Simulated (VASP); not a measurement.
CoSi2: single point with PBE

The system is CoSi2.

```xyz
6
Lattice="2.7201 2.7201 0.0000 -2.6699 2.6699 0.0000 0.0000 0.0000 5.3398" Properties=species:S:1:pos:R:3 pbc="T T T"
Co    0.0000    0.0000    0.0000
Co    0.0251    2.6950    2.6699
Si   -1.3349    1.3349    4.0048
Si    1.3601    1.3601    4.0048
Si    1.3601    1.3601    1.3349
Si   -1.3349    1.3349    1.3349
```

This cell differs from its parent crystal: uniaxial strain along a: +1.5 %.

```json
{
  "Program": "VASP 6.6.1",
  "Task": "single point",
  "Functional": "PBE",
  "Potentials or basis": "VASP PAW PBE potentials, release 64 (Co, Si)",
  "Cutoff": "520 eV",
  "k mesh": "10 × 10 × 8",
  "Occupations": "gaussian, width 0.1 eV",
  "Spin": "no spin polarisation"
}
```

```
Pressure               : -1.4 GPa
Largest force          : 0.161 eV/Å
Band gap on the k mesh : zero (bands 17 and 18 overlap by 2.95 eV)
```

Forces in eV/Å, atoms in the order of the input:
```
Co   0.000  0.000  0.000
Co   0.000  0.000  0.000
Si   0.000  0.000 -0.161
Si   0.000  0.000  0.161
Si   0.000  0.000 -0.161
Si   0.000  0.000  0.161
```

Stress tensor (GPa, compression positive):
```
-1.78 -2.74  0.00
-2.74 -1.78  0.00
 0.00  0.00 -0.63
```

Levels at points of the mesh, in eV from the Fermi level:
```
           k point  band 13  band 14  band 15  band 16  band 17  band 18  band 19  band 20  band 21  band 22
(0.00, 0.00, 0.00)    -1.84    -1.83    -1.30     0.67     1.50     2.93     3.30     3.31     3.34     3.52
(0.50, 0.00, 0.00)    -1.47    -1.47    -1.00    -1.00     0.31     0.31     2.54     2.54     4.28     4.28
(0.00, 0.50, 0.00)    -1.48    -1.48    -1.04    -1.04     0.23     0.23     2.33     2.33     4.09     4.09
(0.50, 0.50, 0.00)    -1.89    -1.89    -1.88    -1.88    -1.29    -1.29     1.57     1.57     2.95     2.95
(0.00, 0.00, 0.50)    -0.34    -0.34    -0.25    -0.25    -0.16    -0.16     1.33     1.33     3.28     3.28
(0.50, 0.00, 0.50)    -1.58    -1.58    -0.39    -0.39    -0.39    -0.39     2.76     2.76     3.44     3.44
(0.00, 0.50, 0.50)    -1.58    -1.58    -0.58    -0.58    -0.45    -0.45     2.61     2.61     3.33     3.33
(0.50, 0.50, 0.50)    -1.94    -1.94    -1.42    -1.42    -0.64    -0.64     3.60     3.60     3.69     3.69
```

It took 6.7 min on 1 thread of Intel Xeon 8259CL, on a shared host, peak memory 0.4 GiB.

Caveat: the cell differs from its parent crystal (uniaxial strain along a: +1.5 %); the run has no spin polarisation. Spin polarisation is off, so any magnetic state and its effect on volume and gap are missing.
